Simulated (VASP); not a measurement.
A run of VASP 6.6.1:

INCAR

```
SYSTEM = HgTe
PREC = Accurate ; ENCUT = 500
EDIFF = 1E-6 ; ISMEAR = 0
SIGMA = 0.1 ; LREAL = .False.
LASPH = .True. ; NELM = 200
ALGO = Normal ; ISIF = 2
LWAVE = .False. ; LCHARG = .True.
ISPIN = 2 ; MAGMOM = 0 0
LORBIT = 11 ; GGA = RP
LELF = .True. ; LVHAR = .True.
NBANDS = 20 ; GGA_COMPAT = .False.
```

KPOINTS

```
Automatic mesh
0
Gamma
  12 12 12
  0 0 0
```

Contents of POSCAR:

```
HgTe
1.0
    0.0000000000      3.2234624893      3.2234624893
    3.2234624893      0.0000000000      3.2234624893
    3.2234624893      3.2234624893      0.0000000000
Hg Te
1 1
Direct
    0.0000000000      0.0000000000      0.0000000000
    0.2500000000      0.2500000000      0.2500000000
```

Potentials or basis: VASP PAW PBE potentials, release 64 (Hg, Te).

The run is started by

```bash
$ cat potpaw_PBE.64/Hg/POTCAR potpaw_PBE.64/Te/POTCAR > POTCAR
$ mpirun -np 1 vasp_std > vasp.out
```

Hardware: 1 thread of Oxide Virtual Turin-like Processor, with other jobs on the host.

Question: How long does it take, and how much memory?

Answer: It took 4.7 min on 1 thread of Oxide Virtual Turin-like Processor, on a shared host, peak memory 0.3 GiB. Counts: scf iterations 13, k points 72.
